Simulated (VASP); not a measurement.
A run of VASP 6.6.1 is set up as follows.

File INCAR:

```
SYSTEM = MnO
PREC = Accurate
ENCUT = 700
EDIFF = 1E-6
ISMEAR = 0
SIGMA = 0.05
LREAL = .False.
LASPH = .True.
NELM = 200
ALGO = Normal
ISIF = 2
LWAVE = .False.
LCHARG = .False.
ISPIN = 2
MAGMOM = 4.68 -4.68 0 0
LORBIT = 11
LMAXMIX = 4
LDAU = .True.
LDAUTYPE = 2
LDAUL = 2 -1
LDAUU = 3.9 0
LDAUJ = 0 0
LDAUPRINT = 1
GGA = PE
NBANDS = 33
GGA_COMPAT = .False.
```

The input KPOINTS:

```
regular mesh
0
Gamma
  8 8 8
  0 0 0
```

Contents of POSCAR:

```
MnO
1.0
   -2.1923691839     -2.1923691839      4.4479248830
   -4.4479248830     -2.1923691839      2.1923691839
   -2.1923691839     -4.4479248830      2.1923691839
Mn O
2 2
Direct
    0.0000000000      0.0000000000      0.0000000000
    0.5000000000      0.5000000000      0.5000000000
    1.2499999999     -0.7500000001     -0.7500000001
    1.7500000001     -0.2499999999     -0.2499999999
```

Potentials or basis: VASP PAW PBE potentials, release 64 (Mn_sv, O).

Run with:

```bash
$ cat potpaw_PBE.64/Mn_sv/POTCAR potpaw_PBE.64/O/POTCAR > POTCAR
$ mpirun -np 1 vasp_std > vasp.out
```

(1) What does it give for the net moment?

(2) What does it give for the band gap on the k mesh?

Answers

(1) 0.00 μB per cell.

(2) 1.64 eV.

Run time: the PBE+U single point behind this (4 atoms in its input) took 8.8 min of wall time on one MPI rank of Intel Xeon Platinum 8488C (Sapphire Rapids). The host was shared, so the time is rough.
